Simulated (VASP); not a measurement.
GdTe2, 6 atoms in the cell. The structure is tetragonal, space group P4/nmm (No. 129). The conventional cell has a = 4.461 Å, b = 4.461 Å, c = 8.974 Å, α = 90.00°, β = 90.00°, γ = 90.00°. Within 4.2 Å of Gd (site symmetry 4mm) lie 9 Te at 3.20 to 3.31 Å. Te (site symmetry -4m2) has 8 Te at 3.15 to 4.01 Å and 4 Gd at 3.31 Å within 4.2 Å. Te (site symmetry 4mm) has 5 Gd at 3.20 to 3.28 Å and 8 Te at 3.92 to 4.01 Å within 4.2 Å. 

```yaml
Program: VASP 6.6.1
Task: single point
Functional: PBE
Potentials_or_basis: VASP PAW PBE potentials, release 64 (Gd, Te)
Cutoff: 520 eV
k_mesh: 4 × 4 × 2
Occupations: gaussian, width 0.1 eV
Spin: collinear spin, ferromagnetic start
Starting_moments: "[7.0, 7.0, 0.0, 0.0, 0.0, 0.0] μB"
Dipole_correction: no
Further_INCAR_settings: ALGO = Normal; EDIFF = 1e-07; NBANDS = 43
```

Potentials or basis: VASP PAW PBE potentials, release 64 (Gd, Te).

The run is started by

```bash
$ cat potpaw_PBE.64/Gd/POTCAR potpaw_PBE.64/Te/POTCAR > POTCAR
$ mpirun -np 1 vasp_std > vasp.out
```

Hardware: 1 thread of Intel(R) Xeon(R) Platinum 8559C (Emerald Rapids) (shared host).

Question: How long does it take, and how much memory?

Answer: It took 20 min on 1 thread of Intel(R) Xeon(R) Platinum 8559C (Emerald Rapids) (shared host), peak memory 0.48 GiB. Counts: scf iterations 112, k points 12.
